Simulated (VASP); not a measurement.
# Te2W in VASP: single point with PBEsol+D3(BJ)

Aim: the single point of Te2W with PBEsol+D3(BJ).

All numbers are computed with VASP 6.6.1; they aren't measurements. Logs are shortened: lines on timing, memory, paths and dates and some standing lists are left out, and cuts for length are marked.

## 1. The cell of the first run

The cell holds a slab with vacuum, 3 atoms: a = 3.397 Å, b = 3.397 Å, c = 25.320 Å, α = 90.00°, β = 90.00°, γ = 120.00°.

## 2. Single point, PBEsol+D3(BJ)

INCAR reads:

```
ALGO     = Normal         # electronic algorithm
DIPOL    = 0.5 0.5 0.360
EDIFF    = 1E-6           # SCF threshold, eV
ENCUT    = 400            # plane-wave cutoff, eV
GGA      = PS             # functional
GGA_COMPAT= F            
IDIPOL   = 3            
ISIF     = 2              # what is computed and relaxed
ISMEAR   = 0              # smearing method
IVDW     = 12             # dispersion correction
LASPH    = T              # aspherical terms in the spheres
LCHARG   = F              # write CHGCAR
LDIPOL   = T            
LREAL    = F              # projectors in reciprocal space
LWAVE    = F              # write WAVECAR
NBANDS   = 20             # bands
NELM     = 120            # most SCF steps
NELMDL   = -8           
PREC     = Accurate       # precision mode
SIGMA    = 0.04           # smearing width, eV
```

KPOINTS reads:

```
k-points
0
Gamma
  12 12 1
```

POSCAR reads:

```
Te2W
1.0
    3.3972275462      0.0000000000      0.0000000000
   -1.6986137731      2.9420853575      0.0000000000
    0.0000000000      0.0000000000     25.3200000000
Te W
2 1
Direct
    0.6666666667      0.3333333333      0.2868517072
    0.6666666667      0.3333333333      0.4326064564
    0.3333333333      0.6666666667      0.3597310874
```

Potentials or basis: VASP PAW PBE potentials, release 64 (Te, W_sv).

Run with:

```console
> cat potpaw_PBE.64/Te/POTCAR potpaw_PBE.64/W_sv/POTCAR > POTCAR
> mpirun -np 1 vasp_std > vasp.out
```

OUTCAR:

```text
EDIFF = 1E-6
   ENCUT = 400
   GGA = PS
   ISIF = 2
   ISMEAR = 0
   IVDW = 12
   LASPH = T
   LREAL = F
   NELM = 120
   NELMDL = -8
   PREC = Accurate
 IVDW          = 12

 ion  position               nearest neighbor table
   1  0.667  0.333  0.287-   3 2.69   3 2.69   3 2.69
   2  0.667  0.333  0.433-   3 2.69   3 2.69   3 2.69
   3  0.333  0.667  0.360-   2 2.69   2 2.69   2 2.69   1 2.69   1 2.69   1 2.69

  LATTYP: Found a hexagonal cell.
 ALAT       =     3.3972275462
 C/A-ratio  =     7.4531363165

  Lattice vectors:

 A1 = (   3.3972275462,   0.0000000000,   0.0000000000)
 A2 = (  -1.6986137731,   2.9420853575,   0.0000000000)
 A3 = (   0.0000000000,   0.0000000000,  25.3200000000)

Analysis of symmetry for initial positions (statically):
=====================================================================
 Subroutine PRICEL returns:
 Original cell was already a primitive cell.

 Routine SETGRP: Setting up the symmetry group for a
 hexagonal supercell.

 Subroutine GETGRP returns: Found 12 space group operations
 (whereof  6 operations were pure point group operations)
 out of a pool of 24 trial point group operations.

The static configuration has the point symmetry C_3v.
 The point group associated with its full space group is D_3h.

Analysis of symmetry for dynamics (positions and initial velocities):
=====================================================================
 Subroutine PRICEL returns:
 Original cell was already a primitive cell.

 Routine SETGRP: Setting up the symmetry group for a
 hexagonal supercell.

 Subroutine GETGRP returns: Found 12 space group operations
 (whereof  6 operations were pure point group operations)
 out of a pool of 24 trial point group operations.

The dynamic configuration has the point symmetry C_3v.
 The point group associated with its full space group is D_3h.

 Subroutine INISYM returns: Found 12 space group operations
 (whereof  6 operations are pure point group operations),
 and found     1 'primitive' translations

----------------------------------------------------------------------------------------

                                     Primitive cell

  volume of cell :     253.0717

  direct lattice vectors                    reciprocal lattice vectors
     3.397227546  0.000000000  0.000000000     0.294357674  0.169947483  0.000000000
    -1.698613773  2.942085357  0.000000000     0.000000000  0.339894965  0.000000000
     0.000000000  0.000000000 25.320000000     0.000000000  0.000000000  0.039494471

  length of vectors
     3.397227546  3.397227546 25.320000000     0.339894965  0.339894965  0.039494471

  position of ions in fractional coordinates (direct lattice)
     0.666666667  0.333333333  0.286851707
     0.666666667  0.333333333  0.432606456
     0.333333333  0.666666667  0.359731087

  ion indices of the primitive-cell ions
   primitive index   ion index
                 1           1
                 2           2
                 3           3

----------------------------------------------------------------------------------------

 KPOINTS: k-points

Automatic generation of k-mesh.
 Grid dimensions read from file:
 generate k-points for:   12   12    1

 Generating k-lattice:

  Cartesian coordinates                     Fractional coordinates (reciprocal lattice)
     0.024529806  0.014162290  0.000000000     0.083333333  0.000000000  0.000000000
     0.000000000  0.028324580  0.000000000     0.000000000  0.083333333  0.000000000
     0.000000000  0.000000000  0.039494471     0.000000000  0.000000000  1.000000000

  Length of vectors
     0.028324580  0.028324580  0.039494471

  Shift w.r.t. Gamma in fractional coordinates (k-lattice)
     0.000000000  0.000000000  0.000000000

 Subroutine IBZKPT returns following result:
 ===========================================

 Found     19 irreducible k-points:

 Following reciprocal coordinates:
            Coordinates               Weight
  0.000000  0.000000  0.000000      1.000000
  0.083333 -0.000000  0.000000      6.000000
  0.166667 -0.000000  0.000000      6.000000
  0.250000  0.000000  0.000000      6.000000
  0.333333 -0.000000  0.000000      6.000000
  0.416667 -0.000000  0.000000      6.000000
[... 11 lines left out ...]
  0.333333  0.250000  0.000000     12.000000
  0.333333  0.333333  0.000000      2.000000
   k-points           NKPTS =     19   k-points in BZ     NKDIM =     19   number of bands    NBANDS=     20
   number of dos      NEDOS =    301   number of ions     NIONS =      3
   total plane-waves  NPLWV =  96768
   dimension x,y,z NGX =    24 NGY =   24 NGZ =  168
   dimension x,y,z NGXF=    48 NGYF=   48 NGZF=  336
   ions per type =               2   1
   NGX,Y,Z   is equivalent  to a cutoff of  11.74, 11.74, 11.03 a.u.
   NGXF,Y,Z  is equivalent  to a cutoff of  23.49, 23.49, 22.06 a.u.
 SYSTEM =  unknown system
   PREC   = accura    normal or accurate (medium, high low for compatibility)
   ISTART =      0    job   : 0-new  1-cont  2-samecut
   ICHARG =      2    charge: 1-file 2-atom 10-const
   ISPIN  =      1    spin polarized calculation?
   LNONCOLLINEAR =      F non collinear calculations
   LSORBIT =      F    spin-orbit coupling
   LASPH  =      T    aspherical Exc in radial PAW
   ENCUT  =  400.0 eV  29.40 Ry    5.42 a.u.   5.54  5.54 41.29*2*pi/ulx,y,z
   NELM   =    120;   NELMIN=  2; NELMDL= -8     # of ELM steps
   EDIFF  = 0.1E-05   stopping-criterion for ELM
   LREAL  =      F    real-space projection
   EDIFFG = 0.1E-04   stopping-criterion for IOM
   NSW    =      0    number of steps for IOM
   IBRION =     -1    ionic relax: 0-MD 1-quasi-New 2-CG
   NFREE  =      0    steps in history (QN), initial steepest desc. (CG)
   ISIF   =      2    stress and relaxation
   ISYM   =      2    0-nonsym 1-usesym 2-fastsym
   POTIM  = 0.5000    time-step for ionic-motion
   TEBEG  =    0.0;   TEEND  =   0.0 temperature during run
   PSTRESS=    0.0 pullay stress
   NELECT =      26.0000    total number of electrons
   NUPDOWN=      -1.0000    fix difference up-down
   EMIN   =  10.00;   EMAX   =-10.00  energy-range for DOS
   EFERMI =   0.00;   METHOD = LEGACY
   ISMEAR =     0;   SIGMA  =   0.04  broadening in eV -4-tet -1-fermi 0-gaus
   EFERMI_NEDOS =   21; number of points for ismear=-14 and -15
   IALGO  =     38    algorithm
   IMIX   =      4    mixing-type and parameters
     AMIX     =   0.40;   BMIX     =  1.00
     AMIX_MAG =   1.60;   BMIX_MAG =  1.00
  volume/ion in A,a.u.               =      84.36       569.27
  Fermi-wavevector in a.u.,A,eV,Ry     =   0.766746  1.448939  7.998853  0.587899
  Thomas-Fermi vector in A             =   1.867152
   LORBIT       =      0    0 simple, 1 ext, 2 COOP (PROOUT), +10 PAW based schemes
   GGA     = PS    functional components
   LHFCALC =     F    Hartree Fock is set to
   AEXX    =    0.0000 exact exchange contribution
   IVDW    =    12    specifies the selected vdW correction
   LEPSILON=     F    determine dielectric tensor
   LRPA    =     F    only Hartree local field effects (RPA)
 non-spin polarized calculation
 Gauss-broadening in eV      SIGMA  =   0.04
  energy-cutoff  :      400.00
  volume of cell :      253.07
 maximum number of plane-waves:      4691
 NGX is ok and might be reduce to    24
   NGX = 11   NGY = 11   NGZ = 83

 dipolmoment           0.000000      0.000000     -0.000000 electrons x Angstroem

 number of electron      25.9999998 magnetization

 dipolmoment           0.000000      0.000000      0.000731 electrons x Angstroem

 Free energy of the ion-electron system (eV)
  ---------------------------------------------------
  ext. energy  EPLUGINS =         0.00000000
  ---------------------------------------------------
  free energy    TOTEN  =       -20.97090791 eV

  energy without entropy =      -20.97090791  energy(sigma->0) =      -20.97090791

 E-fermi :  -0.7839     XC(G=0):  -3.4922

 val. band max:       -0.9896506331   @ k =   0.3333   0.3333   0.0000
 cond. band min:       0.2722418391   @ k =   0.1667   0.1667   0.0000
 fundamental gap:      1.2618924722
 Fermi energy:        -0.7838606271

 k-point     1 :       0.0000    0.0000    0.0000
  band No.  band energies     occupation
      1     -74.7018      2.00000
      2     -39.0150      2.00000
      3     -38.8464      2.00000
      4     -38.8464      2.00000
      5     -14.5256      2.00000
      6     -13.3693      2.00000
[... 12 lines left out ...]
     19       3.3006      0.00000
     20       3.8215      0.00000

 k-point     2 :       0.0833   -0.0000    0.0000
  band No.  band energies     occupation
      1     -74.7014      2.00000
      2     -39.0127      2.00000
      3     -38.8574      2.00000
      4     -38.8490      2.00000
      5     -14.4074      2.00000
      6     -13.2888      2.00000
[... 12 lines left out ...]
     19       3.4346      0.00000
     20       3.9575      0.00000

 k-point     3 :       0.1667   -0.0000    0.0000
  band No.  band energies     occupation
      1     -74.7002      2.00000
      2     -39.0066      2.00000
      3     -38.8876      2.00000
      4     -38.8561      2.00000
      5     -14.0618      2.00000
      6     -13.0537      2.00000
[... 12 lines left out ...]
     19       3.8160      0.00000
     20       4.3068      0.00000

 k-point     4 :       0.2500    0.0000    0.0000
  band No.  band energies     occupation
      1     -74.6986      2.00000
      2     -38.9983      2.00000
      3     -38.9284      2.00000
      4     -38.8659      2.00000
      5     -13.5184      2.00000
      6     -12.6868      2.00000
[... 12 lines left out ...]
     19       4.4054      0.00000
     20       4.8442      0.00000

 k-point     5 :       0.3333   -0.0000    0.0000
  band No.  band energies     occupation
      1     -74.6969      2.00000
      2     -38.9899      2.00000
      3     -38.9689      2.00000
      4     -38.8756      2.00000
      5     -12.8432      2.00000
      6     -12.2423      2.00000
[... 12 lines left out ...]
     19       4.8604      0.00000
     20       4.9166      0.00000

 k-point     6 :       0.4167   -0.0000    0.0000
  band No.  band energies     occupation
      1     -74.6958      2.00000
      2     -38.9984      2.00000
      3     -38.9838      2.00000
      4     -38.8827      2.00000
      5     -12.1891      2.00000
      6     -11.8369      2.00000
[... 12 lines left out ...]
     19       4.7716      0.00000
     20       5.1696      0.00000

 k-point     7 :       0.5000    0.0000    0.0000
  band No.  band energies     occupation
      1     -74.6953      2.00000
      2     -39.0091      2.00000
      3     -38.9815      2.00000
      4     -38.8853      2.00000
      5     -11.8840      2.00000
      6     -11.6619      2.00000
[... 12 lines left out ...]
     19       4.7665      0.00000
     20       5.5140      0.00000
[... 162 lines left out ...]
 k-point    15 :       0.3333    0.1667    0.0000
  band No.  band energies     occupation
      1     -74.6953      2.00000
      2     -38.9887      2.00000
      3     -38.9815      2.00000
      4     -38.9061      2.00000
      5     -11.9694      2.00000
      6     -11.6853      2.00000
[... 12 lines left out ...]
     19       5.7016      0.00000
     20       5.8487      0.00000

 k-point    16 :       0.4167    0.1667    0.0000
  band No.  band energies     occupation
      1     -74.6950      2.00000
      2     -38.9958      2.00000
      3     -38.9796      2.00000
      4     -38.9106      2.00000
      5     -11.6963      2.00000
      6     -11.5252      2.00000
[... 12 lines left out ...]
     19       5.8620      0.00000
     20       5.9289      0.00000

 k-point    17 :       0.2500    0.2500    0.0000
  band No.  band energies     occupation
      1     -74.6953      2.00000
      2     -38.9815      2.00000
      3     -38.9790      2.00000
      4     -38.9159      2.00000
      5     -11.9962      2.00000
      6     -11.6930      2.00000
[... 12 lines left out ...]
     19       5.3653      0.00000
     20       5.9810      0.00000

 k-point    18 :       0.3333    0.2500    0.0000
  band No.  band energies     occupation
      1     -74.6948      2.00000
      2     -38.9810      2.00000
      3     -38.9785      2.00000
      4     -38.9323      2.00000
      5     -11.5884      2.00000
      6     -11.4427      2.00000
[... 12 lines left out ...]
     19       4.8834      0.00000
     20       6.0422      0.00000

 k-point    19 :       0.3333    0.3333    0.0000
  band No.  band energies     occupation
      1     -74.6945      2.00000
      2     -38.9774      2.00000
      3     -38.9681      2.00000
      4     -38.9520      2.00000
      5     -11.4393      2.00000
      6     -11.3467      2.00000
[... 12 lines left out ...]
     19       4.3261      0.00000
     20       6.0608      0.00000

------------------------ aborting loop because EDIFF is reached ----------------------------------------

 vacuum level on the upper side and lower side of the slab       (xc-potential included)        -0.003        -0.016

 Edisp (eV)   -1.11341

 E8    (eV) :    -0.8017

  FORCE on cell =-STRESS in cart. coord.  units (eV):
  Direction    XX          YY          ZZ          XY          YZ          ZX
  --------------------------------------------------------------------------------------
  -------------------------------------------------------------------------------------
  Total       1.30582     1.30582     0.18610     0.00000    -0.00000    -0.00000
  in kB       8.26703     8.26703     1.17818     0.00000    -0.00000    -0.00000
  external pressure =        5.90 kB  Pullay stress =        0.00 kB

 VOLUME and BASIS-vectors are now :
 -----------------------------------------------------------------------------
  energy-cutoff  :      400.00
  volume of cell :      253.07
      direct lattice vectors                 reciprocal lattice vectors
     3.397227546  0.000000000  0.000000000     0.294357674  0.169947483  0.000000000
    -1.698613773  2.942085357  0.000000000     0.000000000  0.339894965  0.000000000
     0.000000000  0.000000000 25.320000000     0.000000000  0.000000000  0.039494471

 POSITION                                       TOTAL-FORCE (eV/Angst)
 -----------------------------------------------------------------------------------
      1.69861      0.98070      7.26309         0.000000     -0.000000     -0.056669
      1.69861      0.98070     10.95360         0.000000     -0.000000      0.056669
     -0.00000      1.96139      9.10839        -0.000000      0.000000     -0.000000
 -----------------------------------------------------------------------------------
    total drift:                                0.000000     -0.000000      0.065172

  FREE ENERGIE OF THE ION-ELECTRON SYSTEM (eV)
  ---------------------------------------------------
  free  energy   TOTEN  =       -22.0843143253 eV

  energy  without entropy=      -22.0843143253  energy(sigma->0) =      -22.08431433

 vacuum level on the upper side and lower side of the slab         3.689         3.676
```

Run time: 1.7 min. Hardware: 1 thread of Intel Xeon (Emerald Rapids), shared host; peak memory 0.32 GiB.

What came out:

```
Free energy                : -22.0843 eV
Largest force              : 0.057 eV/Å
Band gap on the k mesh     : 1.26 eV (least direct gap 1.56 eV)
Dispersion energy per atom : -0.371 eV
```

Forces on the atoms (eV/Å):
```
Te   0.000  0.000 -0.057
Te   0.000  0.000  0.057
W    0.000  0.000  0.000
```

Caveat: the PAW data sets were made with another functional, which shifts forces and pressure a little; spin-orbit coupling is left out, which moves the levels of the heavy elements.
